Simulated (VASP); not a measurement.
# Ti3Al5 (P4mm) in VASP: single point with r2SCAN

Aim: the single point of Ti3Al5 with r2SCAN.

All numbers are computed with VASP 6.6.1; they aren't measurements. Logs are shortened: lines on timing, memory, paths and dates and some standing lists are left out, and cuts for length are marked.

### 1 The cell of the first run

It takes space group P4mm (No. 99, tetragonal). The conventional cell has a = 3.898 Å, b = 3.898 Å, c = 8.325 Å, α = 90.00°, β = 90.00°, γ = 90.00°. Ti (site symmetry 4mm) has 4 Ti at 2.76 Å and 8 Al at 2.84 Å within 3.6 Å. Ti (site symmetry 4mm) has 12 Al at 2.76 to 2.93 Å within 3.6 Å. Within 3.6 Å of Ti (site symmetry 4mm) lie 8 Al at 2.73 to 2.97 Å and 4 Ti at 2.76 Å. Within 3.6 Å of Al (site symmetry 2mm) lie 6 Ti at 2.73 to 2.84 Å and 6 Al at 2.76 to 2.88 Å. Within 3.6 Å of Al (site symmetry 2mm) lie 6 Al at 2.76 to 2.84 Å and 6 Ti at 2.84 to 2.97 Å. Al (site symmetry 4mm) has 4 Ti at 2.76 Å and 8 Al at 2.84 to 2.88 Å within 3.6 Å.

### 2 Single point, r2SCAN (atoms displaced along a vibrational mode)

The input, POSCAR:

```
Ti3Al5
1.0
    3.8982868572      0.0000000000      0.0000000000
    0.0000000000      3.8982868572      0.0000000000
    0.0000000000      0.0000000000      8.3249319435
Ti Al
3 5
Direct
    0.0000000000      0.0000000000      0.5016440545
    0.5000000000      0.5000000000      0.0135397043
    0.5000000000      0.5000000000      0.4819818347
    0.0000000000      0.5000000000      0.2531015153
    0.0000000000      0.5000000000      0.7504398709
    0.5000000000      0.0000000000      0.2531015153
    0.5000000000      0.0000000000      0.7504398709
    0.0000000000      0.0000000000     -0.0020543514
```

The input, INCAR.step1:

```
ALGO = Normal ; EDIFF = 1E-4
ENCUT = 520 ; GGA = PE
ISMEAR = 0 ; LASPH = T
LCHARG = F ; LREAL = F
LWAVE = T ; NBANDS = 36
NELM = 60 ; PREC = Accurate
SIGMA = 0.15
```

The input, INCAR.step2:

```
ALGO = Normal ; EDIFF = 1E-6
ENCUT = 520 ; ISIF = 2
ISMEAR = 0 ; ISTART = 1
LASPH = T ; LCHARG = F
LMIXTAU = T ; LREAL = F
LWAVE = F ; METAGGA = R2SCAN
NBANDS = 36 ; NELM = 60
PREC = Accurate ; SIGMA = 0.15
```

The input, KPOINTS:

```
k-points
0
Gamma
  10 10 6
```

Potentials or basis: VASP PAW PBE potentials, release 64 (Ti_sv, Al).

On the command line:

```sh
> cat potpaw_PBE.64/Ti_sv/POTCAR potpaw_PBE.64/Al/POTCAR > POTCAR
> cp INCAR.step1 INCAR
> mpirun -np 1 vasp_std > vasp.out
> cp INCAR.step2 INCAR
> mpirun -np 1 vasp_std > vasp.out
```

OUTCAR:

```text
EDIFF = 1E-6
   ENCUT = 520
   ISIF = 2
   ISMEAR = 0
   ISTART = 1
   LASPH = T
   LREAL = F
   METAGGA = R2SCAN
   NELM = 60
   PREC = Accurate

 ion  position               nearest neighbor table
   1  0.000  0.000  0.502-   3 2.76   3 2.76   3 2.76   3 2.76   4 2.84   6 2.84   6 2.84   4 2.84
                             5 2.84   7 2.84   7 2.84   5 2.84
   2  0.500  0.500  0.014-   8 2.76   8 2.76   8 2.76   8 2.76   6 2.79   4 2.79   4 2.79   6 2.79
                             7 2.93   5 2.93   7 2.93   5 2.93
   3  0.500  0.500  0.482-   4 2.73   6 2.73   6 2.73   4 2.73   1 2.76   1 2.76   1 2.76   1 2.76
                             5 2.97   7 2.97   5 2.97   7 2.97
   4  0.000  0.500  0.253-   3 2.73   3 2.73   6 2.76   6 2.76   6 2.76   6 2.76   2 2.79   2 2.79
                             1 2.84   1 2.84   8 2.88   8 2.88
   5  0.000  0.500  0.750-   7 2.76   7 2.76   7 2.76   7 2.76   8 2.84   8 2.84   1 2.84   1 2.84
                             2 2.93   2 2.93   3 2.97   3 2.97
   6  0.500  0.000  0.253-   3 2.73   3 2.73   4 2.76   4 2.76   4 2.76   4 2.76   2 2.79   2 2.79
                             1 2.84   1 2.84   8 2.88   8 2.88
   7  0.500  0.000  0.750-   5 2.76   5 2.76   5 2.76   5 2.76   8 2.84   8 2.84   1 2.84   1 2.84
                             2 2.93   2 2.93   3 2.97   3 2.97
   8  0.000  0.000  0.998-   2 2.76   2 2.76   2 2.76   2 2.76   5 2.84   7 2.84   7 2.84   5 2.84
                             6 2.88   6 2.88   4 2.88   4 2.88

  LATTYP: Found a simple tetragonal cell.
 ALAT       =     3.8982868572
 C/A-ratio  =     2.1355360055

  Lattice vectors:

 A1 = (   3.8982868572,   0.0000000000,   0.0000000000)
 A2 = (   0.0000000000,   3.8982868572,   0.0000000000)
 A3 = (   0.0000000000,   0.0000000000,   8.3249319435)

Analysis of symmetry for initial positions (statically):
=====================================================================
 Subroutine PRICEL returns:
 Original cell was already a primitive cell.

 Routine SETGRP: Setting up the symmetry group for a
 simple tetragonal supercell.

 Subroutine GETGRP returns: Found  8 space group operations
 (whereof  8 operations were pure point group operations)
 out of a pool of 16 trial point group operations.

The static configuration has the point symmetry C_4v.

Analysis of symmetry for dynamics (positions and initial velocities):
=====================================================================
 Subroutine PRICEL returns:
 Original cell was already a primitive cell.

 Routine SETGRP: Setting up the symmetry group for a
 simple tetragonal supercell.

 Subroutine GETGRP returns: Found  8 space group operations
 (whereof  8 operations were pure point group operations)
 out of a pool of 16 trial point group operations.

The dynamic configuration has the point symmetry C_4v.

 Subroutine INISYM returns: Found  8 space group operations
 (whereof  8 operations are pure point group operations),
 and found     1 'primitive' translations

----------------------------------------------------------------------------------------

                                     Primitive cell

  volume of cell :     126.5110

  direct lattice vectors                    reciprocal lattice vectors
     3.898286857  0.000000000  0.000000000     0.256522939  0.000000000  0.000000000
     0.000000000  3.898286857  0.000000000     0.000000000  0.256522939  0.000000000
     0.000000000  0.000000000  8.324931943     0.000000000  0.000000000  0.120121102

  length of vectors
     3.898286857  3.898286857  8.324931943     0.256522939  0.256522939  0.120121102

  position of ions in fractional coordinates (direct lattice)
     0.000000000  0.000000000  0.501644054
     0.500000000  0.500000000  0.013539704
     0.500000000  0.500000000  0.481981835
     0.000000000  0.500000000  0.253101515
     0.000000000  0.500000000  0.750439871
     0.500000000  0.000000000  0.253101515
     0.500000000  0.000000000  0.750439871
     0.000000000  0.000000000  0.997945649

  ion indices of the primitive-cell ions
   primitive index   ion index
                 1           1
                 2           2
                 3           3
                 4           4
                 5           5
                 6           6
                 7           7
                 8           8

----------------------------------------------------------------------------------------

 KPOINTS: k-points

Automatic generation of k-mesh.
 Grid dimensions read from file:
 generate k-points for:   10   10    6

 Generating k-lattice:

  Cartesian coordinates                     Fractional coordinates (reciprocal lattice)
     0.025652294  0.000000000  0.000000000     0.100000000  0.000000000  0.000000000
     0.000000000  0.025652294  0.000000000     0.000000000  0.100000000  0.000000000
     0.000000000  0.000000000  0.020020184     0.000000000  0.000000000  0.166666667

  Length of vectors
     0.025652294  0.025652294  0.020020184

  Shift w.r.t. Gamma in fractional coordinates (k-lattice)
     0.000000000  0.000000000  0.000000000

 Subroutine IBZKPT returns following result:
 ===========================================

 Found     84 irreducible k-points:

 Following reciprocal coordinates:
            Coordinates               Weight
  0.000000  0.000000  0.000000      1.000000
  0.100000  0.000000  0.000000      4.000000
  0.200000  0.000000  0.000000      4.000000
  0.300000  0.000000  0.000000      4.000000
  0.400000  0.000000  0.000000      4.000000
  0.500000  0.000000  0.000000      2.000000
[... 16 lines left out ...]
  0.100000  0.000000  0.166667      8.000000
  0.200000  0.000000  0.166667      8.000000
 [... further k-points ...]
   k-points           NKPTS =     84   k-points in BZ     NKDIM =     84   number of bands    NBANDS=     36
   number of dos      NEDOS =    301   number of ions     NIONS =      8
   total plane-waves  NPLWV =  57600
   dimension x,y,z NGX =    30 NGY =   30 NGZ =   64
   dimension x,y,z NGXF=    60 NGYF=   60 NGZF=  128
   ions per type =               3   5
   NGX,Y,Z   is equivalent  to a cutoff of  12.79, 12.79, 12.78 a.u.
   NGXF,Y,Z  is equivalent  to a cutoff of  25.59, 25.59, 25.56 a.u.
 SYSTEM =  unknown system
   PREC   = accura    normal or accurate (medium, high low for compatibility)
   ISTART =      1    job   : 0-new  1-cont  2-samecut
   ICHARG =      0    charge: 1-file 2-atom 10-const
   ISPIN  =      1    spin polarized calculation?
   LNONCOLLINEAR =      F non collinear calculations
   LSORBIT =      F    spin-orbit coupling
   LASPH  =      T    aspherical Exc in radial PAW
   ENCUT  =  520.0 eV  38.22 Ry    6.18 a.u.   7.25  7.25 15.48*2*pi/ulx,y,z
   NELM   =     60;   NELMIN=  2; NELMDL=  0     # of ELM steps
   EDIFF  = 0.1E-05   stopping-criterion for ELM
   LREAL  =      F    real-space projection
   EDIFFG = 0.1E-04   stopping-criterion for IOM
   NSW    =      0    number of steps for IOM
   IBRION =     -1    ionic relax: 0-MD 1-quasi-New 2-CG
   NFREE  =      0    steps in history (QN), initial steepest desc. (CG)
   ISIF   =      2    stress and relaxation
   ISYM   =      2    0-nonsym 1-usesym 2-fastsym
   POTIM  = 0.5000    time-step for ionic-motion
   TEBEG  =    0.0;   TEEND  =   0.0 temperature during run
   PSTRESS=    0.0 pullay stress
   NELECT =      51.0000    total number of electrons
   NUPDOWN=      -1.0000    fix difference up-down
   EMIN   =  10.00;   EMAX   =-10.00  energy-range for DOS
   EFERMI =   0.00;   METHOD = LEGACY
   ISMEAR =     0;   SIGMA  =   0.15  broadening in eV -4-tet -1-fermi 0-gaus
   EFERMI_NEDOS =   21; number of points for ismear=-14 and -15
   IALGO  =     38    algorithm
   IMIX   =      4    mixing-type and parameters
     AMIX     =   0.40;   BMIX     =  1.00
     AMIX_MAG =   1.60;   BMIX_MAG =  1.00
  volume/ion in A,a.u.               =      15.81       106.72
  Fermi-wavevector in a.u.,A,eV,Ry     =   1.209360  2.285358 19.899210  1.462551
  Thomas-Fermi vector in A             =   2.344939
   LORBIT       =      0    0 simple, 1 ext, 2 COOP (PROOUT), +10 PAW based schemes
   METAGGA = R2SCAN    functional components
   LHFCALC =     F    Hartree Fock is set to
   AEXX    =    0.0000 exact exchange contribution
   IVDW    =     0    specifies the selected vdW correction
   LEPSILON=     F    determine dielectric tensor
   LRPA    =     F    only Hartree local field effects (RPA)
 non-spin polarized calculation
 Gauss-broadening in eV      SIGMA  =   0.15
  energy-cutoff  :      520.00
  volume of cell :      126.51
 maximum number of plane-waves:      3444
 NGX is ok and might be reduce to    30

 number of electron      50.9999998 magnetization

 Free energy of the ion-electron system (eV)
  ---------------------------------------------------
  ext. energy  EPLUGINS =         0.00000000
  ---------------------------------------------------
  free energy    TOTEN  =       -76.01159483 eV

  energy without entropy =      -75.96019810  energy(sigma->0) =      -75.98589647

 E-fermi :   8.5432     XC(G=0): -11.7305

 val. band max:        8.5432017237   @ k =   0.3000   0.2000   0.0000
 cond. band min:       8.5497044511   @ k =   0.4000   0.2000   0.5000
 fundamental gap:      0.0065027274
 Fermi energy:         8.5432353822

 k-point     1 :       0.0000    0.0000    0.0000
  band No.  band energies     occupation
      1     -50.5360      2.00000
      2     -50.3699      2.00000
      3     -50.0949      2.00000
      4     -25.7916      2.00000
      5     -25.7863      2.00000
      6     -25.7863      2.00000
[... 28 lines left out ...]
     35      11.2930      0.00000
     36      12.4918      0.00000

 k-point     2 :       0.1000    0.0000    0.0000
  band No.  band energies     occupation
      1     -50.5359      2.00000
      2     -50.3677      2.00000
      3     -50.0970      2.00000
      4     -25.7913      2.00000
      5     -25.7887      2.00000
      6     -25.7862      2.00000
[... 28 lines left out ...]
     35      11.3559      0.00000
     36      12.3879      0.00000
[... 817 lines left out ...]
     35      11.3064      0.00000
     36      12.3832      0.00000

 k-point    24 :       0.2000    0.0000    0.1667
  band No.  band energies     occupation
      1     -50.5356      2.00000
      2     -50.3619      2.00000
      3     -50.1026      2.00000
      4     -25.7947      2.00000
      5     -25.7900      2.00000
      6     -25.7857      2.00000
[... 28 lines left out ...]
     35      11.7812      0.00000
     36      12.1940      0.00000

 [... further k-points ...]
[... 5 lines left out ...]
  --------------------------------------------------------------------------------------
  -------------------------------------------------------------------------------------
  Total        0.3143826      0.3143826      0.1033613      0.0000000     -0.0000000      0.0000000
  in kB        3.9814456      3.9814456      1.3090015      0.0000000     -0.0000000      0.0000000
  external PRESSURE =       3.0906309 kB  Pullay stress =       0.0000000 kB

 VOLUME and BASIS-vectors are now :
 -----------------------------------------------------------------------------
  energy-cutoff  :      520.00
  volume of cell :      126.51
      direct lattice vectors                 reciprocal lattice vectors
     3.898286857  0.000000000  0.000000000     0.256522939  0.000000000  0.000000000
     0.000000000  3.898286857  0.000000000     0.000000000  0.256522939  0.000000000
     0.000000000  0.000000000  8.324931943     0.000000000  0.000000000  0.120121102

 POSITION                                       TOTAL-FORCE (eV/Angst)
 -----------------------------------------------------------------------------------
      0.00000      0.00000      4.17615        -0.000000      0.000000     -0.043963
      1.94914      1.94914      0.11272        -0.000000     -0.000000     -0.459932
      1.94914      1.94914      4.01247        -0.000000      0.000000      0.649907
      0.00000      1.94914      2.10705         0.000000      0.000000     -0.085770
      0.00000      1.94914      6.24736        -0.000000      0.000000     -0.003739
      1.94914      0.00000      2.10705        -0.000000      0.000000     -0.085770
      1.94914      0.00000      6.24736        -0.000000      0.000000     -0.003739
      0.00000      0.00000      8.30783        -0.000000      0.000000      0.033005
 -----------------------------------------------------------------------------------
    total drift:                                0.000000      0.000000     -0.000116

  FREE ENERGIE OF THE ION-ELECTRON SYSTEM (eV)
  ---------------------------------------------------
  free  energy   TOTEN  =       -76.0115948335 eV

  energy  without entropy=      -75.9601980985  energy(sigma->0) =      -75.98589647
```

Wall time 13 min (1 thread of Intel Xeon 6975P-C (Granite Rapids), shared host); peak memory 0.44 GiB.

Results:

| Item | Value |
| --- | --- |
| Free energy | -76.0116 eV |
| Pressure | 0.3 GPa |
| Largest force | 0.650 eV/Å |
| Band gap on the k mesh | zero (an odd number of electrons rules out a gap without spin polarisation) |

Forces in eV/Å, atoms in the order of the input:
```
Ti   0.000  0.000 -0.044
Ti   0.000  0.000 -0.460
Ti   0.000  0.000  0.650
Al   0.000  0.000 -0.086
Al   0.000  0.000 -0.004
Al   0.000  0.000 -0.086
Al   0.000  0.000 -0.004
Al   0.000  0.000  0.033
```

Stress tensor (GPa, compression positive):
```
0.40 0.00 0.00
0.00 0.40 0.00
0.00 0.00 0.13
```

Levels at points of the mesh, in eV from the Fermi level:
| k point | band 21 | band 22 | band 23 | band 24 | band 25 | band 26 | band 27 | band 28 | band 29 | band 30 |
| --- | --- | --- | --- | --- | --- | --- | --- | --- | --- | --- |
| (0.00, 0.00, 0.00) | -1.89 | -1.11 | -1.11 | -0.90 | -0.20 | 0.23 | 0.23 | 0.68 | 1.27 | 2.17 |
| (0.50, 0.00, 0.00) | -1.38 | -0.63 | -0.61 | -0.51 | -0.12 | 0.19 | 0.53 | 0.89 | 1.38 | 1.38 |
| (0.50, 0.50, 0.00) | -2.72 | -2.23 | -2.23 | -1.52 | -1.52 | -0.89 | -0.11 | 1.06 | 1.65 | 1.91 |
| (0.00, 0.00, 0.50) | -1.28 | -1.28 | -0.90 | -0.65 | 0.18 | 0.40 | 0.64 | 0.64 | 0.67 | 1.91 |
| (0.50, 0.00, 0.50) | -1.47 | -0.43 | -0.37 | -0.11 | -0.08 | -0.02 | 0.58 | 0.83 | 0.91 | 1.56 |
| (0.50, 0.50, 0.50) | -2.60 | -2.60 | -1.32 | -1.22 | -1.22 | -0.71 | -0.52 | 1.38 | 1.60 | 1.92 |

Caveat: the cell differs from its parent crystal (atoms displaced along a vibrational mode); the PAW data sets were made with another functional, which shifts forces and pressure a little.
